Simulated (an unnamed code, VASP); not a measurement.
## Two plane-wave programs on SiC

```
Si C
1.0
     0.00000    6.18972    0.00000
    -5.36045   -3.09486    0.00000
     0.00000    0.00000   20.90000
Si C
4 4
Direct
  0.16667 0.33333 0.64458
  0.16465 0.83146 0.64454
  0.66536 0.33275 0.64567
  0.66482 0.83348 0.64458
  0.33204 0.16481 0.64609
  0.33205 0.66610 0.64586
  0.83332 0.16738 0.64612
  0.83075 0.66607 0.64609
```

Alike in both runs: task single point; functional LDA; k mesh 6 × 6 × 1; occupations gaussian, width 0.04 eV; no spin polarisation.

```csv
,VASP,unnamed code
version,VASP 6.6.1,unnamed code
potentials or method,"VASP PAW LDA potentials, release 64 (Si, C)","scalar-relativistic, plane waves, PAW"
plane-wave cutoff (eV),520,420
valence electrons in the cell,32,32
```

The unnamed code gave:

```
gap on the k mesh at the Fermi level (eV) : 2.46
least direct gap on the mesh (eV)         : 2.50
rms of the force components (eV/Å)        : 0.113
```

Which values does VASP return?

gap on the k mesh at the Fermi level (eV): 2.45; least direct gap on the mesh (eV): 2.49; rms of the force components (eV/Å): 0.113.

The unnamed code warns that its potentials were made for another functional, while VASP's fit it. LDA's correlation is that of Perdew and Zunger in VASP and of Perdew and Wang (1992) in the unnamed code. Atom by atom the forces differ by 0.000 eV/Å (rms over components).

How long it took:

- unnamed code: 5.3 s of wall time on 4 threads of an Intel Xeon 6975P-C (Granite Rapids), started by `dft run input.yaml --threads 4 --pin off --max-ram 10240MiB --backend cpu --events-out ev --progress --plain --runs-dir out`.

Each run was timed once on a host shared with other jobs, which can slow it. A run may also have computed things that aren't shown. The unnamed code was a development build.
